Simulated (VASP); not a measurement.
BaO3:

```xyz
4
Lattice="0.0000 3.4543 3.4543 3.4543 0.0000 3.4543 3.4543 3.4543 0.0000" Properties=species:S:1:pos:R:3 pbc="T T T"
Ba    3.4543    3.4543    3.4543
O     5.1814    5.1814    5.1814
O     1.7271    1.7271    1.7271
O     0.0000    0.0000    0.0000
```

The cell was generated, and may not be a known phase.

```yaml
Program: VASP 6.6.1
Task: relaxation of cell and atoms
Functional: PBE
Potentials_or_basis: VASP PAW PBE potentials, release 64 (Ba_sv, O)
Cutoff: 600 eV
k_mesh: 4 × 4 × 4
Occupations: gaussian, width 0.1 eV
Spin: no spin polarisation
```

At the start: pressure -9.9 GPa; volume 20.61 Å³/atom.

Question: Where does the relaxation end?

Answer: Over 4 steps the energy falls by 237.5 meV/atom and the volume is 14.90 Å³/atom (-27.7 %); space group Fm-3m (No. 225, to 0.1 Å) before and after.

Step by step:
| step | energy change (eV) | largest force (eV/Å) | pressure (GPa) | volume (Å³) |
| --- | --- | --- | --- | --- |
| 1 | 0.0000 | 0.0000 | -9.90 | 82.43 |
| 2 | -0.7649 | 0.0000 | -6.32 | 68.15 |
| 3 | -0.9458 | 0.0000 | -1.18 | 60.98 |
| 4 | -0.9498 | 0.0000 | 0.27 | 59.60 |

Final structure:
```
CELL_PARAMETERS angstrom
0.00000 3.10027 3.10027
3.10027 0.00000 3.10027
3.10027 3.10027 0.00000
ATOMIC_POSITIONS crystal
Ba 0.50000 0.50000 0.50000
O 0.75000 0.75000 0.75000
O 0.25000 0.25000 0.25000
O 0.00000 0.00000 0.00000
```

Caveat: the k points lie up to 0.44 Å⁻¹ apart in the final cell, too coarse for converged energies and pressures of a metal; the volume moved by over 15 % at a fixed basis, so the end points are rough.

Cost: the PBE cell relaxation behind this (4 atoms in its input) took 3.2 min on one MPI rank of Intel Xeon (Emerald Rapids). Launch command: `mpirun -np 1 vasp_std > vasp.out`. The host was shared with other jobs.
